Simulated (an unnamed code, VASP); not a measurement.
## Two plane-wave programs on Au

```
Au
1.0
     0.00000    2.02408    2.02408
     2.02408    0.00000    2.02408
     2.02408    2.02408    0.00000
Au
1
Direct
  0.00000 0.00000 0.00000
```

Alike in both runs: functional LDA; k mesh 16 × 16 × 16; occupations fermi-dirac, width 0.15 eV; no spin polarisation.

The unnamed code relaxed the structure, and its values are those at the end. VASP's run is a single point on that final structure, the one shown.

|  | VASP | unnamed code |
| --- | --- | --- |
| version | VASP 6.6.1 | unnamed code |
| potentials or method | VASP PAW LDA potentials, release 64 (Au), cutoff 520 eV | scalar-relativistic, plane waves, PAW |
| valence electrons in the cell | 11 | 19 |

The unnamed code gave:

```
gap on the k mesh at the Fermi level (eV) : none
pressure (GPa)                            : 0.0
```

**Question.** Estimate VASP's values.

**Answer.** gap on the k mesh at the Fermi level (eV): none; pressure (GPa): 0.5.

LDA's correlation is that of Perdew and Zunger in VASP and of Perdew and Wang (1992) in the unnamed code. A gap of «none» marks a metal or a gap that the smearing closes. VASP's potentials hold 11 valence electrons a cell and the unnamed code's 19, so a difference there can come from the potentials and not from the codes.

Neither program's run includes spin-orbit coupling.

Run times:

|  | unnamed code | VASP |
| --- | --- | --- |
| wall time | 2.4 s | not given |
| run on | 4 threads | 1 core |
| processor | Arm Neoverse V1 | Intel Xeon 8259CL |
| launch command | `dft run input.yaml --threads 4 --pin off --max-ram 10240MiB --backend cpu --events-out ev --progress --plain --runs-dir out` | `mpirun -np 1 vasp_std > vasp.out` |

Each time is that of a single run on a shared host, so it is rough. The unnamed code's time covers its whole relaxation, of 4 steps. The unnamed code was a development build. These times show the scale of the cost.
